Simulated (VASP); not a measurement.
# TmC in VASP: a series of runs, part 2 of 2

VASP 6.6.1. Earlier steps stand in the parts before.

### 3 Single point, PBEsol, collinear spin, ferromagnetic start (atom 2 (C) moved 0.02 Å along z)

INCAR reads:

```
SYSTEM = TmC
PREC = Accurate
ENCUT = 520
EDIFF = 1E-6
ISMEAR = 0
SIGMA = 0.05
LREAL = .False.
LASPH = .True.
NELM = 150
ALGO = Normal
ISIF = 2
LWAVE = .False.
LCHARG = .False.
ISPIN = 2
MAGMOM = 1.8 0
LORBIT = 11
LMAXMIX = 6
GGA = PS
NBANDS = 24
```

KPOINTS reads:

```
regular mesh
0
Gamma
  10 10 10
  0 0 0
```

POSCAR reads:

```
TmC
1.0
    0.0000000000      2.6247221877      2.6247221877
    2.6247221877      0.0000000000      2.6247221877
    2.6247221877      2.6247221877      0.0000000000
Tm C
1 1
Direct
    0.0000000000      0.0000000000      0.0000000000
    0.2538099270      0.2538099270      0.2461900730
```

Potentials or basis: VASP PAW PBE potentials, release 64 (Tm, C).

Launch:

```
cat potpaw_PBE.64/Tm/POTCAR potpaw_PBE.64/C/POTCAR > POTCAR
mpirun -np 1 vasp_std > vasp.out
```

OUTCAR:

```text
SYSTEM = TmC
   PREC = Accurate
   ENCUT = 520
   EDIFF = 1E-6
   ISMEAR = 0
   LREAL = .False.
   LASPH = .True.
   NELM = 150
   ISIF = 2
   ISPIN = 2
   LORBIT = 11
   GGA = PS

 ion  position               nearest neighbor table
   1  0.000  0.000  0.000-   2 2.26   2 2.26   2 2.28   2 2.28
   2  0.254  0.254  0.246-   1 2.26   1 2.26   1 2.28   1 2.28

  LATTYP: Found a face centered cubic cell.
 ALAT       =     5.2494443754
[... 1514 lines left out ...]
  external PRESSURE =       9.2369143 kB  Pullay stress =       0.0000000 kB

 VOLUME and BASIS-vectors are now :
 -----------------------------------------------------------------------------
  energy-cutoff  :      520.00
  volume of cell :       36.16
      direct lattice vectors                 reciprocal lattice vectors
     0.000000000  2.624722188  2.624722188    -0.190496351  0.190496351  0.190496351
     2.624722188  0.000000000  2.624722188     0.190496351 -0.190496351  0.190496351
     2.624722188  2.624722188  0.000000000     0.190496351  0.190496351 -0.190496351

 POSITION                                       TOTAL-FORCE (eV/Angst)
 -----------------------------------------------------------------------------------
      0.00000      0.00000      0.00000        -0.000000     -0.000000      0.148822
      1.31236      1.31236      1.33236         0.000000      0.000000     -0.148822
 -----------------------------------------------------------------------------------
    total drift:                               -0.000000     -0.000000     -0.000140

  FREE ENERGIE OF THE ION-ELECTRON SYSTEM (eV)
  ---------------------------------------------------
  free  energy   TOTEN  =       -12.5777235201 eV

  energy  without entropy=      -12.5660829675  energy(sigma->0) =      -12.57190324

 total charge

# of ion       s       p       d       f       tot
--------------------------------------------------
    1        2.186   6.015   0.726  12.257  21.183
    2        0.936   1.368   0.000   0.000   2.303
--------------------------------------------------
tot          3.121   7.382   0.726  12.257  23.486

 magnetization (x)

# of ion       s       p       d       f       tot
--------------------------------------------------
    1        0.012  -0.012   0.073   1.564   1.636
    2        0.001   0.077   0.000   0.000   0.079
--------------------------------------------------
tot          0.013   0.065   0.073   1.564   1.715
```

OSZICAR:

```text
N       E                     dE             d eps       ncg     rms          rms(c)
DAV:   1     0.153690933387E+03    0.15369E+03   -0.92422E+03 23832   0.698E+03
DAV:   2     0.491326921166E+01   -0.14878E+03   -0.13508E+03 23368   0.727E+02
DAV:   3    -0.145218614700E+02   -0.19435E+02   -0.18877E+02 21072   0.126E+02
[... 40 lines left out ...]
DAV:  44    -0.125777143886E+02   -0.51814E-04   -0.11151E-04 30232   0.603E-01    0.378E-01
DAV:  45    -0.125777221643E+02   -0.77757E-05   -0.57615E-05 31848   0.206E-01    0.196E-01
DAV:  46    -0.125777189622E+02    0.32021E-05   -0.13825E-05 21928   0.114E-01    0.170E-01
DAV:  47    -0.125777211835E+02   -0.22213E-05   -0.35645E-06 17888   0.632E-02    0.236E-01
DAV:  48    -0.125777237645E+02   -0.25810E-05   -0.86135E-06 10824   0.810E-02    0.245E-01
DAV:  49    -0.125777235201E+02    0.24443E-06   -0.15461E-06  9224   0.944E-02
   1 F= -.12577724E+02 E0= -.12571903E+02  d E =-.116406E-01  mag=     1.8285
```

Wall time 15 min (1 thread of Intel Xeon Platinum 8488C (Sapphire Rapids), shared host); peak memory 0.39 GiB.

What came out:

| Item | Value |
| --- | --- |
| Free energy | -12.5777 eV |
| Pressure | 0.9 GPa |
| Largest force | 0.149 eV/Å |
| Net moment | 1.83 μB per cell |
| Site moments | Tm +1.64; C +0.08 μB |
| Valence electrons inside the program's atomic spheres | Tm 21.18; C 2.30 |

Forces on the atoms (eV/Å):
```
Tm   0.000  0.000  0.149
C    0.000  0.000 -0.149
```

Stress tensor (GPa, compression positive):
```
 0.94 -0.71  0.00
-0.71  0.94  0.00
 0.00  0.00  0.89
```

Levels at points of the mesh, in eV from the Fermi level:
Spin up:
```
           k point  band 12  band 13  band 14  band 15  band 16  band 17  band 18  band 19
(0.00, 0.00, 0.00)    -1.47    -0.78    -0.77    -0.75     3.66     5.77     5.77     9.73
(0.50, 0.00, 0.00)    -1.33    -1.24    -0.43    -0.39     5.14     6.21     6.34     7.11
(0.00, 0.00, 0.50)    -1.32    -1.25    -0.48    -0.44     5.26     6.23     6.35     7.11
(0.50, 0.50, 0.00)    -1.25    -1.24     0.69     0.72     2.18     5.71     7.68     7.93
(0.00, 0.50, 0.50)    -1.25    -1.24     0.71     0.71     2.18     5.70     7.68     7.94
```
Spin down:
```csv
k point,band 9,band 10,band 11,band 12,band 13,band 14,band 15,band 16,band 17,band 18
"(0.00, 0.00, 0.00)",-0.67,-0.06,-0.06,-0.04,0.05,0.05,0.05,3.89,5.97,5.97
"(0.50, 0.00, 0.00)",-0.47,-0.36,-0.16,-0.16,0.05,0.24,0.26,5.37,6.42,6.54
"(0.00, 0.00, 0.50)",-0.47,-0.35,-0.15,-0.15,0.05,0.21,0.23,5.49,6.43,6.55
"(0.50, 0.50, 0.00)",-0.40,-0.26,-0.24,-0.24,-0.05,1.14,1.17,2.38,5.90,7.89
"(0.00, 0.50, 0.50)",-0.40,-0.26,-0.24,-0.24,-0.05,1.15,1.15,2.39,5.89,7.89
```

Caveat: the cell differs from its parent crystal (atom 2 (C) moved 0.02 Å along z); the magnetic or orbital state may not be the lowest; the PAW data sets were made with another functional, which shifts forces and pressure a little; spin-orbit coupling is left out, which moves the levels of the heavy elements; without U or exact exchange the f levels are misplaced, which can close gaps and shift moments and volumes. The state reached can hang on the start; a lower one may exist.
